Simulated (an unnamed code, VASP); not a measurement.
# One calculation of BaBr, two programs

```
CELL_PARAMETERS angstrom
0.00000 3.55290 3.55290
3.55290 0.00000 3.55290
3.55290 3.55290 0.00000
ATOMIC_POSITIONS crystal
Ba 0.75000 0.75000 0.75000
Br 0.00000 0.00000 0.00000
```

Change from the starting cell: species swapped into the AlSb type (F-43m, No. 216).

Alike in both runs: task single point; functional PBE; k mesh 4 × 4 × 4; occupations gaussian, width 0.1 eV; no spin polarisation.

```csv
,VASP,unnamed code
version,VASP 6.6.1,unnamed code
potentials or method,"VASP PAW PBE potentials, release 64 (Ba_sv, Br)","scalar-relativistic, plane waves, PAW"
plane-wave cutoff (eV),500,420
valence electrons in the cell,17,17
```

|  | VASP | unnamed code | unnamed code less VASP |
| --- | --- | --- | --- |
| gap on the k mesh at the Fermi level (eV) | none | none | - |
| pressure (GPa) | 4.5 | 4.0 | -0.40 |

A gap of «none» marks a metal or a gap that the smearing closes.

The k mesh is coarse, so the values compare programs but aren't converged. Neither program's run includes spin-orbit coupling.

Time and hardware:

|  | VASP | unnamed code |
| --- | --- | --- |
| wall time | not given | 1.8 s |
| run on | 1 core | 1 thread |
| processor | Intel Xeon 8481C | Intel Xeon Platinum 8259CL (Skylake/Cascade Lake) |
| launch command | `mpirun -np 1 vasp_std > vasp.out` | `dft run input.yaml --threads 1 --pin off --max-ram 2560MiB --backend cpu --events-out ev --progress --plain --runs-dir out` |

Each time is that of a single run on a host shared with other jobs, which can slow it. A time includes anything else that the run computed. The unnamed code was a development build. These times show the scale of the cost.
